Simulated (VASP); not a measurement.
Runs of VASP 6.6.1 on Al. The structure is that of space group P6_3/mmc (No. 194), or close to it. The cells are those of the table. This isn't the form of Al at room conditions, which is fcc.

| task | level | potentials or basis | cell | smearing | gap on the mesh (eV) | pressure (GPa) |
| --- | --- | --- | --- | --- | --- | --- |
| single point | LDA | VASP PAW LDA potentials, release 64 (Al) | a = 2.401, b = 2.401, c = 3.921 Å, angles 90.0, 90.0, 120.0°, 2 atoms | fermi-dirac 0.05 eV | none | 111.7 |
| relaxation of shape and atoms at fixed volume | PBEsol | VASP PAW PBE potentials, release 64 (Al) | relaxed from a = 2.262, b = 2.262, c = 3.680 Å, angles 90.0, 90.0, 120.0°, 2 atoms | fermi-dirac 0.05 eV | none | 231.1 |
| single point | PBEsol | VASP PAW PBE potentials, release 64 (Al) | a = 2.750, b = 2.750, c = 4.483 Å, angles 90.0, 90.0, 120.0°, 2 atoms | fermi-dirac 0.05 eV | none | 10.6 |
| single point | PBEsol | VASP PAW PBE potentials, release 64 (Al) | a = 2.850, b = 2.850, c = 4.637 Å, angles 90.0, 90.0, 120.0°, 2 atoms | fermi-dirac 0.05 eV | none | 0.1 |
| single point | PBEsol+D3(BJ) | VASP PAW PBE potentials, release 64 (Al) | a = 2.750, b = 2.750, c = 4.483 Å, angles 90.0, 90.0, 120.0°, 2 atoms | gaussian 0.1 eV | none | (a) |
| relaxation of shape and atoms at fixed volume | PBEsol | VASP PAW PBE potentials, release 64 (Al) | relaxed from a = 2.404, b = 2.404, c = 3.911 Å, angles 90.0, 90.0, 120.0°, 2 atoms | fermi-dirac 0.05 eV | none | 118.5 |
| relaxation of shape and atoms at fixed volume | PBEsol | VASP PAW PBE potentials, release 64 (Al) | relaxed from a = 2.752, b = 2.752, c = 4.477 Å, angles 90.0, 90.0, 120.0°, 2 atoms | fermi-dirac 0.05 eV | none | 10.6 |
| relaxation of shape and atoms at fixed volume | PBEsol | VASP PAW PBE potentials, release 64 (Al) | relaxed from a = 2.100, b = 2.100, c = 3.416 Å, angles 90.0, 90.0, 120.0°, 2 atoms | fermi-dirac 0.05 eV | none | 471.5 |

Alike in all rows: no spin polarisation; k mesh 17 × 17 × 9; cutoff (eV) 500.

Task: Fill in the values left out.

Result: (a) 6.6.

Caveats: the PAW data sets were made with another functional, which shifts forces and pressure a little (at least some runs); the cell stands under pressure (at least some runs).

A gap of «none» marks levels without a gap at the run's occupations.

Wall-clock times with 2 atoms in the input: LDA single point, 16 s; PBEsol single point (2 runs), 15 to 19 s each; PBEsol cell relaxation (4 runs), 14 to 24 s each; PBEsol+D3(BJ) single point, 25 s. They ran on one MPI rank of Intel Xeon (Emerald Rapids) or Intel Xeon 8481C. Launch command: `mpirun -np 1 vasp_std > vasp.out`. The times give a sense of scale, and aren't a controlled comparison. The hosts were shared, so the times are rough.
